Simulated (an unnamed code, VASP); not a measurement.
# K in VASP and in the unnamed code

Contents of INCAR:

```
SYSTEM = K
AGGAC = 1.0
AGGAX = 1.0
ALDAC = 0.0
ALDAX = 1.0
ALGO = Normal
EDIFF = 1E-7
ENCUT = 520
GGA = B5
ISIF = 2
ISMEAR = -1
LASPH = .TRUE.
LCHARG = .FALSE.
LREAL = .FALSE.
LWAVE = .FALSE.
NBANDS = 16
NELM = 60
PREC = Accurate
SIGMA = 0.1
```

File KPOINTS:

```
k-points
0
G
  6 6 6
  0 0 0
```

The input POSCAR:

```
K
1.0
    0.0000000000      5.1453101126      5.1453101126
    5.1453101126      0.0000000000      5.1453101126
    5.1453101126      5.1453101126      0.0000000000
K
2
Direct
    0.1250000000      0.1250000000      0.1250000000
    0.8750000000      0.8750000000      0.8750000000
```

Input for the unnamed code:

```yaml
crystal:
  lattice:
    - [0.0, 5.1453101126, 5.1453101126]
    - [5.1453101126, 0.0, 5.1453101126]
    - [5.1453101126, 5.1453101126, 0.0]
  atoms:
    - { symbol: K, position: [0.125, 0.125, 0.125] }
    - { symbol: K, position: [0.875, 0.875, 0.875] }
hamiltonian:
  xc: blyp
  pseudopotentials:
    kind: paw
    paw:
      K: "pseudopotentials/K.paw"
basis:
  ecutwfc: 420
  fft_grid_basis: typed
kpoints:
  mp_grid: { grid: [6, 6, 6], shift: [0, 0, 0] }
magnetization:
  spin_polarized: false
scf:
  occupations: { method: fermi_dirac, width: 0.1 }
  lower_state_search: "off"
output:
  stress: true
  write_density: true
  write_potential: true
  elf: true
  volumetric_format: npy
```

Alike in both runs: task single point; functional BLYP; k mesh 6 × 6 × 6; occupations fermi-dirac, width 0.1 eV; no spin polarisation.

|  | VASP | unnamed code |
| --- | --- | --- |
| version | VASP 6.6.1 | unnamed code |
| potentials or method | VASP PAW PBE potentials, release 64 (K_sv) | plane waves (420 eV) with PAW, scalar-relativistic |
| plane-wave cutoff (eV) | 520 | 420 |
| valence electrons in the cell | 18 | 18 |

```tsv
	VASP	unnamed code	unnamed code less VASP
pressure (GPa)	0.0	0.0	+0.01
```

VASP's potentials were made for PBE, not for BLYP. The functional is the same, so the differences come from potentials, cutoffs and numerics.
